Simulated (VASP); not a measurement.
# CdS (P6_3mc) in VASP: further runs

The runs below take CdS through relaxation of cell and atoms, with LDA.

Program: VASP 6.6.1. These are calculated values, not measurements. Logs are shortened: lines on timing, memory, paths and dates and some standing lists are left out, and cuts for length are marked.

**1. The cell of the first run**

The structure is hexagonal, space group P6_3mc (No. 186). The conventional cell has a = 4.073 Å, b = 4.073 Å, c = 6.639 Å, α = 90.00°, β = 90.00°, γ = 120.00°. Cd (site symmetry 3m) has 4 S at 2.49 to 2.50 Å within 3.3 Å. Within 3.3 Å of S (site symmetry 3m) lie 4 Cd at 2.49 to 2.50 Å.

**2. Relaxation of cell and atoms, LDA, target pressure 1 GPa, at which the enthalpy is minimised**

Input file INCAR:

```
SYSTEM = CdS
PREC = Accurate ; ENCUT = 600
EDIFF = 1E-7 ; ISMEAR = 0
SIGMA = 0.01 ; LREAL = .FALSE.
LASPH = .TRUE. ; NELM = 80
ALGO = Normal ; ISIF = 3
LWAVE = .FALSE. ; LCHARG = .FALSE.
GGA = CA ; IBRION = 2
NSW = 100 ; EDIFFG = -0.002
PSTRESS = 10.0
```

Input file KPOINTS:

```
regular mesh
0
G
  6 6 4
  0 0 0
```

Input file POSCAR:

```
CdS
1.0
    4.0734310710      0.0000000000      0.0000000000
   -2.0367155355      3.5276947880      0.0000000000
    0.0000000000      0.0000000000      6.6387229114
Cd S
2 2
Direct
    0.3333333333      0.6666666667     -0.0005218333
    0.6666666667      0.3333333333      0.4994781667
    0.3333333333      0.6666666667      0.3755218333
    0.6666666667      0.3333333333      0.8755218333
```

Potentials or basis: VASP PAW LDA potentials, release 64 (Cd, S).

Run with:

```console
$ cat potpaw_LDA.64/Cd/POTCAR potpaw_LDA.64/S/POTCAR > POTCAR
$ mpirun -np 1 vasp_std > vasp.out
```

OUTCAR:

```text
SYSTEM = CdS
   PREC = Accurate
   ENCUT = 600
   EDIFF = 1E-7
   ISMEAR = 0
   LREAL = .FALSE.
   LASPH = .TRUE.
   NELM = 80
   ISIF = 3
   GGA = CA
   IBRION = 2
   NSW = 100
   EDIFFG = -0.002
   PSTRESS = 10.0

 ion  position               nearest neighbor table
   1  0.333  0.667  0.999-   4 2.49   4 2.49   4 2.49   3 2.50
   2  0.667  0.333  0.499-   3 2.49   3 2.49   3 2.49   4 2.50
   3  0.333  0.667  0.376-   2 2.49   2 2.49   2 2.49   1 2.50
   4  0.667  0.333  0.876-   1 2.49   1 2.49   1 2.49   2 2.50

  LATTYP: Found a hexagonal cell.
 ALAT       =     4.0734310710
 C/A-ratio  =     1.6297619367

  Lattice vectors:

 A1 = (   4.0734310710,   0.0000000000,   0.0000000000)
 A2 = (  -2.0367155355,   3.5276947880,   0.0000000000)
 A3 = (   0.0000000000,   0.0000000000,   6.6387229114)

Analysis of symmetry for initial positions (statically):
=====================================================================
 Subroutine PRICEL returns:
 Original cell was already a primitive cell.

 Routine SETGRP: Setting up the symmetry group for a
 hexagonal supercell.

 Subroutine GETGRP returns: Found 12 space group operations
 (whereof  6 operations were pure point group operations)
 out of a pool of 24 trial point group operations.

The static configuration has the point symmetry C_3v.
 The point group associated with its full space group is C_6v.

Analysis of symmetry for dynamics (positions and initial velocities):
=====================================================================
 Subroutine PRICEL returns:
 Original cell was already a primitive cell.

 Routine SETGRP: Setting up the symmetry group for a
 hexagonal supercell.

 Subroutine GETGRP returns: Found 12 space group operations
 (whereof  6 operations were pure point group operations)
 out of a pool of 24 trial point group operations.

The dynamic configuration has the point symmetry C_3v.
 The point group associated with its full space group is C_6v.

 Subroutine INISYM returns: Found 12 space group operations
 (whereof  6 operations are pure point group operations),
 and found     1 'primitive' translations

----------------------------------------------------------------------------------------

                                     Primitive cell

  volume of cell :      95.3973

  direct lattice vectors                    reciprocal lattice vectors
     4.073431071  0.000000000  0.000000000     0.245493291  0.141735618  0.000000000
    -2.036715535  3.527694788  0.000000000     0.000000000  0.283471235  0.000000000
     0.000000000  0.000000000  6.638722911     0.000000000  0.000000000  0.150631381

  length of vectors
     4.073431071  4.073431071  6.638722911     0.283471235  0.283471235  0.150631381

  position of ions in fractional coordinates (direct lattice)
     0.333333333  0.666666667  0.999478167
     0.666666667  0.333333333  0.499478167
     0.333333333  0.666666667  0.375521833
     0.666666667  0.333333333  0.875521833

  ion indices of the primitive-cell ions
   primitive index   ion index
                 1           1
                 2           2
                 3           3
                 4           4

----------------------------------------------------------------------------------------

 KPOINTS: regular mesh

Automatic generation of k-mesh.
 Grid dimensions read from file:
 generate k-points for:    6    6    4

 Generating k-lattice:

  Cartesian coordinates                     Fractional coordinates (reciprocal lattice)
     0.040915549  0.023622603  0.000000000     0.166666667  0.000000000  0.000000000
     0.000000000  0.047245206  0.000000000     0.000000000  0.166666667  0.000000000
     0.000000000  0.000000000  0.037657845     0.000000000  0.000000000  0.250000000

  Length of vectors
     0.047245206  0.047245206  0.037657845

  Shift w.r.t. Gamma in fractional coordinates (k-lattice)
     0.000000000  0.000000000  0.000000000

 Subroutine IBZKPT returns following result:
 ===========================================

 Found     21 irreducible k-points:

[... 37 lines left out ...]
     0.000000000  0.000000000  6.638722911     0.000000000  0.000000000  0.150631381

 POSITION                                       TOTAL-FORCE (eV/Angst)
 -----------------------------------------------------------------------------------
     -0.00000      2.35180      6.63526         0.000000     -0.000000      0.002238
      2.03672      1.17590      3.31590        -0.000000      0.000000      0.002238
     -0.00000      2.35180      2.49299        -0.000000      0.000000     -0.002238
      2.03672      1.17590      5.81235         0.000000     -0.000000     -0.002238
 -----------------------------------------------------------------------------------
    total drift:                               -0.000000     -0.000000      0.000373

  FREE ENERGIE OF THE ION-ELECTRON SYSTEM (eV)
  ---------------------------------------------------
  free  energy   TOTEN  =       -14.8144395120 eV
[... 28 lines left out ...]
 POSITION                                       TOTAL-FORCE (eV/Angst)
 -----------------------------------------------------------------------------------
     -0.00000      2.34395      6.61193        -0.000000     -0.000000      0.000526
      2.02992      1.17198      3.30429         0.000000      0.000000      0.000526
     -0.00000      2.34395      2.48407        -0.000000      0.000000     -0.000526
      2.02992      1.17198      5.79171         0.000000      0.000000     -0.000526
 -----------------------------------------------------------------------------------
    total drift:                               -0.000000     -0.000000      0.001088

  FREE ENERGIE OF THE ION-ELECTRON SYSTEM (eV)
  ---------------------------------------------------
  free  energy   TOTEN  =       -14.8090499450 eV

  energy  without entropy=      -14.8090499450  energy(sigma->0) =      -14.80904994

  enthalpy is  TOTEN    =       -14.2196826157 eV   P V=        0.5893673293

--------------------------------------- Ionic step        3  -------------------------------------------

 number of electron      35.9999998 magnetization

 Free energy of the ion-electron system (eV)
  ---------------------------------------------------
  ext. energy  EPLUGINS =         0.00000000
  ---------------------------------------------------
  free energy    TOTEN  =       -14.81143548 eV

  energy without entropy =      -14.81143548  energy(sigma->0) =      -14.81143548

 E-fermi :   1.6198     XC(G=0):  -9.7907

 val. band max:        1.5438553520   @ k =   0.0000   0.0000   0.0000
 cond. band min:       2.6144091487   @ k =   0.0000   0.0000   0.0000
 fundamental gap:      1.0705537967
 Fermi energy:         1.6198014823

 k-point     1 :       0.0000    0.0000    0.0000
  band No.  band energies     occupation
      1     -11.1157      2.00000
      2     -10.6203      2.00000
      3      -6.4059      2.00000
      4      -6.3943      2.00000
      5      -6.3943      2.00000
      6      -6.2989      2.00000
[... 14 lines left out ...]
     21       7.8272      0.00000
     22       7.8272      0.00000

 k-point     2 :       0.1667    0.0000    0.0000
  band No.  band energies     occupation
      1     -11.0065      2.00000
      2     -10.5735      2.00000
      3      -6.3701      2.00000
      4      -6.3515      2.00000
      5      -6.3231      2.00000
      6      -6.2466      2.00000
[... 502 lines left out ...]
 VOLUME and BASIS-vectors are now :
 -----------------------------------------------------------------------------
  energy-cutoff  :      600.00
  volume of cell :       94.77
      direct lattice vectors                 reciprocal lattice vectors
     4.064587603  0.000000000  0.000000000     0.246027420  0.142043997  0.000000000
    -2.032293802  3.520036120 -0.000000000     0.000000000  0.284087994  0.000000000
     0.000000000  0.000000000  6.623465153    -0.000000000  0.000000000  0.150978374

 POSITION                                       TOTAL-FORCE (eV/Angst)
 -----------------------------------------------------------------------------------
     -0.00000      2.34669      6.62008        -0.000000      0.000000      0.001188
      2.03229      1.17335      3.30835         0.000000     -0.000000      0.001188
     -0.00000      2.34669      2.48719        -0.000000      0.000000     -0.001188
      2.03229      1.17335      5.79892         0.000000     -0.000000     -0.001188
 -----------------------------------------------------------------------------------
    total drift:                               -0.000000     -0.000000      0.001025

  FREE ENERGIE OF THE ION-ELECTRON SYSTEM (eV)
  ---------------------------------------------------
  free  energy   TOTEN  =       -14.8114354813 eV

  energy  without entropy=      -14.8114354813  energy(sigma->0) =      -14.81143548

  enthalpy is  TOTEN    =       -14.2199579092 eV   P V=        0.5914775721

 reached required accuracy - stopping structural energy minimisation
```

Run time: 73 s. Hardware: 1 thread of Intel Xeon 6975P-C (Granite Rapids), shared host; peak memory 0.23 GiB.

Results:

```yaml
Free_energy: -14.8114 eV
Relaxed_volume: 23.69 Å³/atom
Relaxed_cell: a = 4.065 Å, b = 4.065 Å, c = 6.623 Å, α = 90.00°, β = 90.00°, γ = 120.00°
Space_group_after_relaxing_to_0.1_Å: P6_3mc (No. 186)
Energy_change_on_relaxing_the_run_minimises_the_enthalpy: +0.8 meV/atom
Ionic_steps: 3
Pressure_after_relaxing: 1.0 GPa
Band_gap_on_the_k_mesh: 1.07 eV
```

The path:
```
step  energy change (eV)  largest force (eV/Å)  pressure (GPa)  volume (Å³)
   1              0.0000                0.0022            0.53        95.40
   2              0.0054                0.0005            1.27        94.43
   3              0.0030                0.0012            1.00        94.77
```

Final structure:
```yaml
crystal:
  lattice:
    - [4.06459, 0.00000, 0.00000]
    - [-2.03229, 3.52004, 0.00000]
    - [0.00000, 0.00000, 6.62347]
  atoms:
    - { symbol: Cd, position: [0.33333, 0.66667, 0.99949] }
    - { symbol: Cd, position: [0.66667, 0.33333, 0.49949] }
    - { symbol: S, position: [0.33333, 0.66667, 0.37551] }
    - { symbol: S, position: [0.66667, 0.33333, 0.87551] }
```

Caveat: the cell is relaxed towards a set pressure, so the run minimises the enthalpy, not the energy. Zero-point motion and thermal expansion aren't in these numbers.

**3. Relaxation of cell and atoms, LDA, target pressure 2 GPa, at which the enthalpy is minimised**

Input file INCAR:

```
PREC     = Accurate       # precision mode
ENCUT    = 600            # plane-wave cutoff, eV
EDIFF    = 1E-6           # SCF threshold, eV
ISMEAR   = 0              # smearing method
SIGMA    = 0.01           # smearing width, eV
LREAL    = F              # projectors in reciprocal space
LASPH    = T              # aspherical terms in the spheres
NELM     = 80             # most SCF steps
ALGO     = Normal         # electronic algorithm
ISIF     = 3              # what is computed and relaxed
LWAVE    = F              # write WAVECAR
LCHARG   = F              # write CHGCAR
GGA      = CA             # functional
IBRION   = 2              # ionic algorithm
NSW      = 100            # ionic steps
EDIFFG   = -0.002         # ionic threshold
PSTRESS  = 20.0
```

Input file KPOINTS:

```
regular mesh
0
Gamma
  6 6 4
```

POSCAR is that of step 2.

Potentials or basis: VASP PAW LDA potentials, release 64 (Cd, S).

Run with:

```console
$ cat potpaw_LDA.64/Cd/POTCAR potpaw_LDA.64/S/POTCAR > POTCAR
$ mpirun -np 1 vasp_std > vasp.out
```

Run time: 2.1 min. Hardware: 1 thread of Intel Xeon 6975P-C (Granite Rapids), shared host; peak memory 0.23 GiB.

The run converged. Its results:

```yaml
Free_energy: -14.7998 eV
Relaxed_volume: 23.38 Å³/atom
Relaxed_cell: a = 4.046 Å, b = 4.046 Å, c = 6.595 Å, α = 90.00°, β = 90.00°, γ = 120.00°
Space_group_after_relaxing_to_0.1_Å: P6_3mc (No. 186)
Energy_change_on_relaxing_the_run_minimises_the_enthalpy: +3.7 meV/atom
Ionic_steps: 15
Pressure_after_relaxing: 2.0 GPa
Band_gap_on_the_k_mesh: 1.10 eV
```

The path:
| step | energy change (eV) | largest force (eV/Å) | pressure (GPa) | volume (Å³) |
| --- | --- | --- | --- | --- |
| 1 | 0.0000 | 0.0022 | 0.53 | 95.40 |
| 2 | 0.0317 | 0.0028 | 2.97 | 92.40 |
| 3 | 0.0148 | 0.0029 | 2.00 | 93.50 |
| 4 | 0.0153 | 0.0029 | 2.00 | 93.46 |
| 5 | 0.0153 | 0.0007 | 2.03 | 93.46 |
| 6 | 0.0153 | 0.0005 | 2.03 | 93.46 |
| 7 | 0.0153 | 0.0005 | 2.03 | 93.46 |
| 8 | 0.0152 | 0.0005 | 2.04 | 93.47 |
| 9 | 0.0151 | 0.0010 | 2.03 | 93.47 |
| 10 | 0.0150 | 0.0033 | 2.02 | 93.49 |
| 11 | 0.0149 | 0.0029 | 2.01 | 93.49 |
| 12 | 0.0147 | 0.0025 | 2.02 | 93.50 |
| 13 | 0.0144 | 0.0013 | 1.96 | 93.53 |
| 14 | 0.0146 | 0.0016 | 1.97 | 93.52 |
| 15 | 0.0147 | 0.0016 | 1.99 | 93.51 |

Final structure:
```
CELL_PARAMETERS angstrom
4.04618 0.00000 0.00000
-2.02309 3.50410 0.00000
0.00000 0.00000 6.59545
ATOMIC_POSITIONS crystal
Cd 0.33333 0.66667 0.99959
Cd 0.66667 0.33333 0.49959
S 0.33333 0.66667 0.37541
S 0.66667 0.33333 0.87541
```

Levels at points of the mesh, in eV from the valence-band top:
| k point | band 16 | band 17 | band 18 | band 19 | band 20 | band 21 |
| --- | --- | --- | --- | --- | --- | --- |
| (0.00, 0.00, 0.00) | -0.07 | 0.00 | 0.00 | 1.10 | 2.66 | 6.28 |
| (0.50, 0.00, 0.00) | -2.15 | -1.52 | -0.87 | 3.65 | 3.66 | 4.85 |
| (0.00, 0.00, 0.50) | -0.45 | -0.45 | -0.45 | 2.77 | 2.77 | 6.04 |
| (0.50, 0.00, 0.50) | -1.54 | -1.53 | -1.53 | 3.26 | 3.26 | 5.22 |

Caveat: the cell is relaxed towards a set pressure, so the run minimises the enthalpy, not the energy. Zero-point motion and thermal expansion aren't in these numbers.

**4. Relaxation of cell and atoms, LDA, target pressure 4 GPa, at which the enthalpy is minimised**

Input file INCAR:

```
ALGO = Normal
EDIFF = 1E-7
EDIFFG = -0.002
ENCUT = 600
GGA = CA
IBRION = 2
ISIF = 3
ISMEAR = 0
LASPH = T
LCHARG = F
LREAL = F
LWAVE = F
NELM = 80
NSW = 100
PREC = Accurate
PSTRESS = 40.0
SIGMA = 0.01
```

Input file KPOINTS:

```
k-points
0
Gamma
  6 6 4
```

POSCAR is that of step 3.

Run with:

```console
$ cat potpaw_LDA.64/Cd/POTCAR potpaw_LDA.64/S/POTCAR > POTCAR
$ mpirun -np 1 vasp_std > vasp.out
```

It took 2.8 min on 1 thread of Intel Xeon 6975P-C (Granite Rapids), shared host; peak memory 0.23 GiB.

It converged, with:

* Free energy: -14.7573 eV
* Relaxed volume: 22.81 Å³/atom
* Relaxed cell: a = 4.012 Å, b = 4.012 Å, c = 6.545 Å, α = 90.00°, β = 90.00°, γ = 120.00°
* Space group after relaxing (to 0.1 Å): P6_3mc (No. 186)
* Energy change on relaxing (the run minimises the enthalpy): +14.3 meV/atom
* Ionic steps: 12
* Pressure after relaxing: 4.0 GPa
* Band gap on the k mesh: 1.15 eV

The path:
| step | energy change (eV) | largest force (eV/Å) | pressure (GPa) | volume (Å³) |
| --- | --- | --- | --- | --- |
| 1 | 0.0000 | 0.0022 | 0.53 | 95.40 |
| 2 | 0.1510 | 0.0084 | 6.85 | 88.43 |
| 3 | 0.0568 | 0.0058 | 3.98 | 91.24 |
| 4 | 0.0588 | 0.0059 | 4.06 | 91.16 |
| 5 | 0.0560 | 0.0028 | 3.96 | 91.27 |
| 6 | 0.0569 | 0.0038 | 3.99 | 91.23 |
| 7 | 0.0569 | 0.0030 | 3.99 | 91.23 |
| 8 | 0.0570 | 0.0006 | 4.00 | 91.23 |
| 9 | 0.0572 | 0.0042 | 4.00 | 91.22 |
| 10 | 0.0571 | 0.0020 | 4.00 | 91.22 |
| 11 | 0.0573 | 0.0034 | 4.01 | 91.22 |
| 12 | 0.0572 | 0.0001 | 4.00 | 91.22 |

Final structure:
```cif
data_structure
_symmetry_space_group_name_H-M 'P 1'
_symmetry_Int_Tables_number 1
_cell_length_a 4.0116
_cell_length_b 4.0116
_cell_length_c 6.5454
_cell_angle_alpha 90.000
_cell_angle_beta 90.000
_cell_angle_gamma 120.000
_cell_volume 91.22
loop_
_atom_site_label
_atom_site_type_symbol
_atom_site_fract_x
_atom_site_fract_y
_atom_site_fract_z
_atom_site_occupancy
Cd1 Cd 0.33333 0.66667 0.99972 1
Cd2 Cd 0.66667 0.33333 0.49972 1
S1 S 0.33333 0.66667 0.37528 1
S2 S 0.66667 0.33333 0.87528 1
```

Levels at points of the mesh, in eV from the valence-band top:
| k point | band 15 | band 16 | band 17 | band 18 | band 19 | band 20 | band 21 | band 22 |
| --- | --- | --- | --- | --- | --- | --- | --- | --- |
| (0.00, 0.00, 0.00) | -0.91 | -0.07 | 0.00 | 0.00 | 1.15 | 2.69 | 6.27 | 6.27 |
| (0.50, 0.00, 0.00) | -3.14 | -2.24 | -1.59 | -0.91 | 3.65 | 3.70 | 4.83 | 6.51 |
| (0.00, 0.00, 0.50) | -0.47 | -0.47 | -0.47 | -0.47 | 2.82 | 2.82 | 6.06 | 6.06 |
| (0.50, 0.00, 0.50) | -1.61 | -1.61 | -1.60 | -1.60 | 3.26 | 3.26 | 5.23 | 5.23 |

Caveat: the cell is relaxed towards a set pressure, so the run minimises the enthalpy, not the energy. Zero-point motion and thermal expansion aren't in these numbers.

**5. Relaxation of cell and atoms, LDA, target pressure 7 GPa, at which the enthalpy is minimised**

Input file INCAR:

```
ALGO = Normal ; EDIFF = 1E-6
EDIFFG = -0.002 ; ENCUT = 600
GGA = CA ; IBRION = 2
ISIF = 3 ; ISMEAR = 0
LASPH = True ; LCHARG = False
LREAL = False ; LWAVE = False
NELM = 80 ; NSW = 100
PREC = Accurate ; PSTRESS = 70.0
SIGMA = 0.01
```

KPOINTS is that of step 4.

POSCAR is that of step 4.

Run with:

```console
$ cat potpaw_LDA.64/Cd/POTCAR potpaw_LDA.64/S/POTCAR > POTCAR
$ mpirun -np 1 vasp_std > vasp.out
```

It took 2.8 min on 1 thread of Intel Xeon 6975P-C (Granite Rapids), shared host; peak memory 0.24 GiB.

The run converged. Its results:

```yaml
Free_energy: -14.6575 eV
Relaxed_volume: 22.07 Å³/atom
Relaxed_cell: a = 3.966 Å, b = 3.966 Å, c = 6.483 Å, α = 90.00°, β = 90.00°, γ = 120.00°
Space_group_after_relaxing_to_0.1_Å: P6_3mc (No. 186)
Energy_change_on_relaxing_the_run_minimises_the_enthalpy: +39.2 meV/atom
Ionic_steps: 17
Pressure_after_relaxing: 7.0 GPa
Band_gap_on_the_k_mesh: 1.22 eV
```

Step by step:
```tsv
step	energy change (eV)	largest force (eV/Å)	pressure (GPa)	volume (Å³)
1	0.0000	0.0022	0.53	95.40
2	0.5238	0.0203	14.41	82.70
3	0.1539	0.0104	6.90	88.37
4	0.1599	0.0106	7.08	88.23
5	0.1544	0.0048	6.93	88.35
6	0.1562	0.0068	6.95	88.31
7	0.1571	0.0077	6.99	88.29
8	0.1569	0.0069	7.02	88.30
9	0.1565	0.0068	7.00	88.31
10	0.1564	0.0064	7.00	88.31
11	0.1563	0.0065	7.00	88.31
12	0.1564	0.0069	6.99	88.31
13	0.1565	0.0060	6.99	88.31
14	0.1569	0.0045	7.00	88.30
15	0.1570	0.0046	7.00	88.29
16	0.1568	0.0139	7.00	88.30
17	0.1569	0.0002	7.00	88.30
```

Final structure:
```
Cd S
1.0
     3.96571    0.00000    0.00000
    -1.98285    3.43440    0.00000
     0.00000    0.00000    6.48286
Cd S
2 2
Cartesian
  0.0000 2.2896 0.0002
  1.9829 1.1448 3.2416
  0.0000 2.2896 2.4309
  1.9829 1.1448 5.6723
```

Levels at points of the mesh, in eV from the valence-band top:
| k point | band 16 | band 17 | band 18 | band 19 | band 20 | band 21 |
| --- | --- | --- | --- | --- | --- | --- |
| (0.00, 0.00, 0.00) | -0.09 | 0.00 | 0.00 | 1.22 | 2.74 | 6.26 |
| (0.50, 0.00, 0.00) | -2.37 | -1.70 | -0.96 | 3.64 | 3.75 | 4.80 |
| (0.00, 0.00, 0.50) | -0.50 | -0.50 | -0.50 | 2.87 | 2.87 | 6.08 |
| (0.50, 0.00, 0.50) | -1.71 | -1.70 | -1.70 | 3.25 | 3.25 | 5.23 |

Caveat: the cell is relaxed towards a set pressure, so the run minimises the enthalpy, not the energy. LDA usually gives volumes a few per cent too small.

**6. The runs side by side**

```tsv
cell	gap on the mesh (eV)	pressure (GPa)
relaxed to 1 GPa	1.07	1.0
relaxed to 2 GPa	1.10	2.0
relaxed to 4 GPa	1.15	4.0
relaxed to 7 GPa	1.22	7.0
```

Alike in all rows: task relaxation of cell and atoms; level LDA; potentials or basis VASP PAW LDA potentials, release 64 (Cd, S); no spin polarisation; k mesh 6 × 6 × 4; cutoff (eV) 600; smearing gaussian 0.01 eV.

Caveats: the cell is relaxed towards a set pressure, so the run minimises the enthalpy, not the energy.

Total energies depend on the potentials used, so only differences within one code and one set of settings carry meaning.
